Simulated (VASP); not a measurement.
**Cu8O: relaxation of the atoms with PBEsol**

System: Cu8O, a slab with vacuum.

```
Cu O
1.0
     2.51980    0.00000    0.00000
    -1.25990    2.18221    0.00000
     0.00000    0.00000   33.41170
Cu O
8 1
Direct
  0.33333 0.66667 0.25440
  0.00000 0.00000 0.31602
  0.66667 0.33333 0.37764
  0.00000 0.00000 0.43926
  0.33333 0.66667 0.50079
  0.00000 0.00000 0.56215
  0.66667 0.33333 0.62330
  0.00000 0.00000 0.68449
  0.33333 0.66667 0.72519
```

```json
{
  "Program": "VASP 6.6.1",
  "Task": "relaxation of the atoms",
  "Functional": "PBEsol",
  "Potentials or basis": "VASP PAW PBE potentials, release 64 (Cu, O)",
  "Cutoff": "520 eV",
  "k mesh": "12 × 12 × 1",
  "Occupations": "gaussian, width 0.1 eV",
  "Spin": "no spin polarisation",
  "Dipole correction": "yes",
  "Atoms held fixed (from 0)": "[0, 1, 2, 3]",
  "Further INCAR settings": "ALGO = Fast; EDIFF = 1e-06; IBRION = 2; EDIFFG = -0.03; NSW = 90"
}
```

| Property | Result |
| --- | --- |
| Energy gained by relaxing | 13.7 meV/atom |
| Ionic steps | 9 |
| Band gap on the k mesh | zero (bands 47 and 48 overlap by 5.25 eV) |

Step by step:
```tsv
step	energy change (eV)	largest force on free atoms (eV/Å)	pressure (GPa)
1	0.0000	1.4765	0.40
2	-0.1174	0.2929	1.52
3	-0.1201	0.1977	1.78
4	-0.1220	0.1100	1.81
5	-0.1229	0.0782	1.84
6	-0.1229	0.0828	1.85
7	-0.1232	0.0427	1.82
8	-0.1233	0.0385	1.81
9	-0.1235	0.0293	1.87
```

Final structure:
```
Cu O
1.0
     2.51980    0.00000    0.00000
    -1.25990    2.18221    0.00000
     0.00000    0.00000   33.41170
Cu O
8 1
Direct
  0.33333 0.66667 0.25440
  0.00000 0.00000 0.31602
  0.66667 0.33333 0.37764
  0.00000 0.00000 0.43926
  0.33333 0.66667 0.50070
  0.00000 0.00000 0.56242
  0.66667 0.33333 0.62401
  0.00000 0.00000 0.68670
  0.33333 0.66667 0.72253
```

Levels at points of the mesh, in eV from the Fermi level:
```
           k point  band 44  band 45  band 46  band 47  band 48  band 49  band 50  band 51  band 52  band 53
(0.00, 0.00, 0.00)    -1.82    -1.69    -1.69    -1.60    -1.60    -1.57    -0.60     0.63     0.63     4.35
(0.50, 0.00, 0.00)    -0.40    -0.01     0.01     0.30     0.99     1.24     1.49     1.64     3.89     4.86
```

Wall time 21 min on 4 MPI ranks on Oxide Virtual Turin-like Processor (shared host), peak memory 0.39 GiB a rank.

Caveat: the PAW data sets were made with another functional, which shifts forces and pressure a little. With open d or f shells a metallic result of PBEsol can be an artefact of self-interaction; +U or a hybrid may open a gap.
